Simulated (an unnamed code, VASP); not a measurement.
**Two plane-wave programs on CaO**

File POSCAR:

```
CaO
1.0
    0.0000000000      2.4211838567      2.4211838567
    2.4211838567      0.0000000000      2.4211838567
    2.4211838567      2.4211838567      0.0000000000
Ca O
1 1
Direct
    0.0000000000      0.0000000000      0.0000000000
    0.5000000000      0.5000000000      0.5000000000
```

File INCAR.step1:

```
PREC = Accurate
ENCUT = 660
ISMEAR = 0
SIGMA = 0.02
LREAL = False
LASPH = True
NELM = 120
NBANDS = 15
GGA = PE
ALGO = Normal
EDIFF = 1E-5
LWAVE = True
LCHARG = False
GGA_COMPAT = False
```

File INCAR.step2:

```
PREC = Accurate
ENCUT = 660
EDIFF = 1E-6
ISMEAR = 0
SIGMA = 0.02
LREAL = False
LASPH = True
NELM = 120
ALGO = Normal
ISIF = 2
LWAVE = False
LCHARG = False
METAGGA = R2SCAN
LMIXTAU = True
NBANDS = 15
ISTART = 1
GGA_COMPAT = False
```

File KPOINTS:

```
Automatic mesh
0
Gamma
  8 8 8
```

Input for the unnamed code:

```yaml
crystal:
  lattice:
    - [0.0, 2.4211838567, 2.4211838567]
    - [2.4211838567, 0.0, 2.4211838567]
    - [2.4211838567, 2.4211838567, 0.0]
  atoms:
    - { symbol: Ca, position: [0.0, 0.0, 0.0] }
    - { symbol: O, position: [0.5, 0.5, 0.5] }
basis:
  ecutwfc: 500
kpoints:
  mp_grid: { grid: [8, 8, 8] }
hamiltonian:
  xc: r2scan
scf:
  occupations: { method: gaussian, width: 0.02 }
output:
  forces: true
  stress: true
  eigenvalues: true
```

Alike in both runs: task single point; functional r2SCAN; k mesh 8 × 8 × 8; occupations gaussian, width 0.02 eV; no spin polarisation.

```csv
,VASP,unnamed code
version,VASP 6.6.1,unnamed code
potentials or method,"VASP PAW PBE potentials, release 64 (Ca_sv, O)","scalar-relativistic, plane waves, PAW"
plane-wave cutoff (eV),660,500
valence electrons in the cell,16,16
```

|  | VASP | unnamed code | unnamed code less VASP |
| --- | --- | --- | --- |
| gap on the k mesh at the Fermi level (eV) | 4.20 | 4.20 | +0.009 |
| least direct gap on the mesh (eV) | 4.57 | 4.59 | +0.011 |
| pressure (GPa) | -2.5 | -3.2 | -0.78 |

VASP's potentials were made for PBE, not for r2SCAN.

Run times:

|  | unnamed code | VASP |
| --- | --- | --- |
| wall time | 2.1 s | not given |
| run on | 1 thread | 1 core |
| processor | Arm Neoverse V2 | AMD EPYC 7R13 (Zen 3) |
| launch command | `dft run input.yaml --threads 1 --pin off --max-ram 2560MiB --backend cpu --events-out ev --progress --plain --runs-dir out` | `mpirun -np 1 vasp_std > vasp.out` |

Each run was timed once on a shared host, so it is rough. A time includes anything else that the run computed. The unnamed code was a development build.
